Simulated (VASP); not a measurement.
# Zr3W4Se: relaxation of cell and atoms with PBE

The system is Zr3W4Se.

```xyz
8
Lattice="3.2200 0.0000 0.0000 0.0000 3.2200 0.0000 0.0000 0.0000 13.6500" Properties=species:S:1:pos:R:3 pbc="T T T"
Zr    1.6100    1.6100   11.8072
Zr    0.0000    0.0000    3.7538
Zr    1.6100    1.6100    1.8428
W     1.6100    1.6100    5.5283
W     0.0000    0.0000    7.0297
W     1.6100    1.6100    8.5312
W     0.0000    0.0000   10.0328
Se    0.0000    0.0000    0.0000
```

```yaml
Program: VASP 6.6.1
Task: relaxation of cell and atoms
Functional: PBE
Potentials_or_basis: VASP PAW PBE potentials, release 64 (Zr_sv, W_sv, Se)
Cutoff: 600 eV
k_mesh: 5 × 5 × 2
Occupations: gaussian, width 0.2 eV
Spin: no spin polarisation
Dipole_correction: no
Further_INCAR_settings: ALGO = Normal; EDIFF = 1e-06; IBRION = 2; EDIFFG = -0.08; NSW = 36; ISIF = 3
```

* Relaxed volume: 18.74 Å³/atom
* Relaxed cell: a = 3.234 Å, b = 3.234 Å, c = 14.339 Å, α = 90.00°, β = 90.00°, γ = 90.00°
* Space group after relaxing (to 0.1 Å): P4mm (No. 99)
* Energy gained by relaxing: 67.7 meV/atom
* Ionic steps: 13
* Pressure after relaxing: 0.0 GPa
* Largest force after relaxing: 0.078 eV/Å
* Band gap on the k mesh: zero (bands 49 and 50 overlap by 0.27 eV)

Forces in eV/Å, atoms in the order of the input:
```
Zr   0.000  0.000 -0.078
Zr   0.000  0.000 -0.001
Zr   0.000  0.000  0.061
W    0.000  0.000 -0.008
W    0.000  0.000 -0.006
W    0.000  0.000  0.015
W    0.000  0.000  0.033
Se   0.000  0.000 -0.017
```

Stress tensor (GPa, compression positive):
```
-0.01  0.00  0.00
 0.00 -0.01  0.00
 0.00  0.00  0.14
```

The path:
```
step  energy change (eV)  largest force (eV/Å)  pressure (GPa)  volume (Å³)
   1              0.0000                1.6317           10.01       141.53
   2              0.4812                1.2297          -15.79       165.37
   3             -0.3443                0.9324           -2.07       150.29
   4             -0.3448                0.9475           -1.70       149.96
   5             -0.4637                0.6106            0.23       148.68
   6             -0.4703                0.5344            0.87       148.31
   7             -0.5092                0.4046           -0.72       149.84
   8             -0.5134                0.3759           -1.33       150.50
   9             -0.5316                0.2023            1.10       148.88
  10             -0.5322                0.2263            0.72       149.13
  11             -0.5399                0.1580           -0.02       149.93
  12             -0.5400                0.1519           -0.06       150.01
  13             -0.5413                0.0776            0.04       149.95
```

Final structure:
```xyz
8
Lattice="3.2339 0.0000 0.0000 0.0000 3.2339 0.0000 0.0000 0.0000 14.3390" Properties=species:S:1:pos:R:3 pbc="T T T"
Zr    1.6169    1.6169   12.3413
Zr    0.0000    0.0000    4.0504
Zr    1.6169    1.6169    1.7529
W     1.6169    1.6169    5.8713
W     3.2339    0.0000    7.3594
W     1.6169    1.6169    9.0191
W     3.2339    3.2339   10.4965
Se    0.0000    0.0000    0.0843
```

Levels at points of the mesh, in eV from the Fermi level:
| k point | band 45 | band 46 | band 47 | band 48 | band 49 | band 50 | band 51 | band 52 | band 53 | band 54 |
| --- | --- | --- | --- | --- | --- | --- | --- | --- | --- | --- |
| (0.00, 0.00, 0.00) | -0.64 | -0.61 | -0.33 | -0.33 | -0.07 | 0.41 | 0.41 | 0.46 | 0.87 | 1.22 |
| (0.00, 0.00, 0.50) | -0.61 | -0.49 | -0.34 | -0.34 | -0.01 | 0.46 | 0.47 | 0.47 | 0.74 | 1.11 |

Run time: 14 min on 1 thread of Intel(R) Xeon(R) 6975P-C (Granite Rapids) (shared host), peak memory 0.37 GiB.

Caveat: the k points lie up to 0.39 Å⁻¹ apart in the final cell; spin-orbit coupling is left out, which moves the levels of the heavy elements; the relaxation stopped at a loose force limit of 0.08 eV/Å, so its end isn't a converged minimum.
